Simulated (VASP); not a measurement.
**Zn: single point with PBE**

Crystal: Zn.

```xyz
3
Lattice="2.5799 0.0000 0.0000 -1.2900 2.2343 0.0000 0.0000 0.0000 8.6547" Properties=species:S:1:pos:R:3 pbc="T T T"
Zn    0.0000    0.0000    4.3273
Zn    1.2900    0.7448    1.6267
Zn    1.2900    0.7448    7.0279
```

```
Program             : VASP 6.6.1
Task                : single point
Functional          : PBE
Potentials or basis : VASP PAW PBE potentials, release 64 (Zn)
Cutoff              : 500 eV
k mesh              : 6 × 6 × 2
Occupations         : gaussian, width 0.1 eV
Spin                : no spin polarisation
```

The pressure is 0.3 GPa. The largest force is 0.007 eV/Å and the band gap on the k mesh is zero (band 18 reaches 3.99 eV, above the bottom of band 19 at -1.19 eV).

Forces in eV/Å, atoms in the order of the input:
```
Zn   0.000  0.000  0.000
Zn   0.000  0.000 -0.007
Zn   0.000  0.000  0.007
```

Stress tensor (GPa, compression positive):
```
0.44 0.00 0.00
0.00 0.44 0.00
0.00 0.00 0.00
```

Levels at points of the mesh, in eV from the Fermi level:
| k point | band 16 | band 17 | band 18 | band 19 | band 20 | band 21 |
| --- | --- | --- | --- | --- | --- | --- |
| (0.00, 0.00, 0.00) | -7.04 | -7.04 | -6.43 | -1.03 | -0.18 | 7.98 |
| (0.50, 0.00, 0.00) | -2.18 | -1.51 | -0.90 | 0.76 | 1.22 | 1.51 |
| (0.00, 0.00, 0.50) | -7.05 | -7.05 | -4.84 | -3.66 | 3.41 | 4.45 |
| (0.50, 0.00, 0.50) | -1.99 | -1.62 | -1.16 | 0.29 | 1.61 | 3.09 |

Wall time 7.5 s on 1 thread of Intel(R) Xeon(R) 6975P-C (Granite Rapids) (shared host), peak memory 0.15 GiB.

Caveat: the k points lie up to 0.47 Å⁻¹ apart.
